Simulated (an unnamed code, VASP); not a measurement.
**Two plane-wave programs on BAs**

The input INCAR:

```
PREC     = Accurate       # precision mode
ENCUT    = 500            # plane-wave cutoff, eV
EDIFF    = 1E-6           # SCF threshold, eV
ISMEAR   = 0              # smearing method
SIGMA    = 0.02           # smearing width, eV
LREAL    = False          # projectors in reciprocal space
LASPH    = True           # aspherical terms in the spheres
NELM     = 120            # most SCF steps
ALGO     = Normal         # electronic algorithm
ISIF     = 2              # what is computed and relaxed
LWAVE    = False          # write WAVECAR
LCHARG   = False          # write CHGCAR
GGA      = PE             # functional
IVDW     = 12             # dispersion correction
NBANDS   = 11             # bands
GGA_COMPAT= False
```

File KPOINTS:

```
Automatic mesh
0
Gamma
  10 10 10
```

The input POSCAR:

```
BAs
1.0
    0.0000000000      2.4056733272      2.4056733272
    2.4056733272      0.0000000000      2.4056733272
    2.4056733272      2.4056733272      0.0000000000
B As
1 1
Direct
    0.0000000000      0.0000000000      0.0000000000
    0.2500000000      0.2500000000      0.2500000000
```

Input for the unnamed code:

```yaml
crystal:
  lattice:
    - [0.0, 2.4056733272, 2.4056733272]
    - [2.4056733272, 0.0, 2.4056733272]
    - [2.4056733272, 2.4056733272, 0.0]
  atoms:
    - { symbol: B, position: [0.0, 0.0, 0.0] }
    - { symbol: As, position: [0.25, 0.25, 0.25] }
basis:
  ecutwfc: 420
kpoints:
  mp_grid: { grid: [10, 10, 10] }
hamiltonian:
  xc: pbe
  dispersion: d3bj
scf:
  occupations: { method: gaussian, width: 0.02 }
output:
  forces: true
  stress: true
  eigenvalues: true
```

Alike in both runs: task single point; functional PBE; dispersion D3(BJ); k mesh 10 × 10 × 10; occupations gaussian, width 0.02 eV; no spin polarisation.

```csv
,VASP,unnamed code
version,VASP 6.6.1,unnamed code
potentials or method,"VASP PAW PBE potentials, release 64 (B, As)","scalar-relativistic, plane waves, PAW"
plane-wave cutoff (eV),500,420
valence electrons in the cell,8,18
```

|  | VASP | unnamed code | unnamed code less VASP |
| --- | --- | --- | --- |
| gap on the k mesh at the Fermi level (eV) | 1.20 | 1.21 | +0.008 |
| least direct gap on the mesh (eV) | 3.25 | 3.25 | +0.004 |
| pressure (GPa) | -3.3 | -3.9 | -0.59 |

VASP's potentials hold 8 valence electrons a cell and the unnamed code's 18, so a difference there can come from the potentials and not from the codes.

How long it took:

- unnamed code: 1.4 s of wall time on 1 thread of an Intel Xeon at 2.7 GHz, started by `dft run input.yaml --threads 1 --pin off --max-ram 3072MiB --backend cpu --events-out ev --progress --plain --runs-dir out`.

Each time is that of a single run on a host shared with other jobs, which can slow it. A run may also have computed things that aren't shown. The unnamed code was a development build.
